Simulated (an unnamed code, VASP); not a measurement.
Two plane-wave programs on MgO

```xyz
12
Lattice="2.1351 -2.1351 0.0000 2.1351 0.0000 -2.1351 8.3674 8.3674 8.3674" Properties=species:S:1:pos:R:3 pbc="T T T"
Mg    3.2027   -1.0676   -1.0676
Mg    7.4730    7.4730    7.4730
Mg    3.2027    1.0676    1.0676
Mg    7.4730    3.2027    3.2027
Mg    3.2027    3.2027    3.2027
Mg    7.4730    5.3379    5.3379
O     5.3379    1.0676    1.0676
O     1.0676    1.0676    1.0676
O     5.3379    3.2027    3.2027
O     9.6082    5.3379    5.3379
O     9.6082    3.2027    3.2027
O     9.6082    7.4730    7.4730
```

Alike in both runs: task single point; functional PBEsol; k mesh 9 × 9 × 2; occupations gaussian, width 0.05 eV; no spin polarisation.

|  | VASP | unnamed code |
| --- | --- | --- |
| version | VASP 6.6.1 | unnamed code |
| potentials or method | VASP PAW PBE potentials, release 64 (Mg, O) | scalar-relativistic, plane waves, PAW |
| plane-wave cutoff (eV) | 520 | 420 |
| valence electrons in the cell | 48 | 96 |

|  | VASP | unnamed code | unnamed code less VASP |
| --- | --- | --- | --- |
| gap on the k mesh at the Fermi level (eV) | 3.63 | 3.65 | +0.023 |
| least direct gap on the mesh (eV) | 3.63 | 3.65 | +0.023 |
| pressure (GPa) | -2.5 | -2.0 | +0.50 |
| traceless stress, the component that is largest in VASP (GPa) | 1.35 | 1.35 | -0.006 |
| rms of the force components (eV/Å) | 0.733 | 0.722 | -0.0106 |

VASP's potentials were made for PBE, not for PBEsol. Atom by atom the forces differ by 0.011 eV/Å (rms over components). VASP's potentials hold 48 valence electrons a cell and the unnamed code's 96, so a difference there can come from the potentials and not from the codes.

Cost of the runs:

- unnamed code: 3 s of wall time on 2 threads of an Intel Xeon 6975P-C (Granite Rapids), started by `dft run input.yaml --threads 2 --pin off --max-ram 5120MiB --backend cpu --events-out ev --progress --plain --runs-dir out`.

Each run was timed once on a shared host, so it is rough. A run may also have computed things that aren't shown. The unnamed code was a development build.
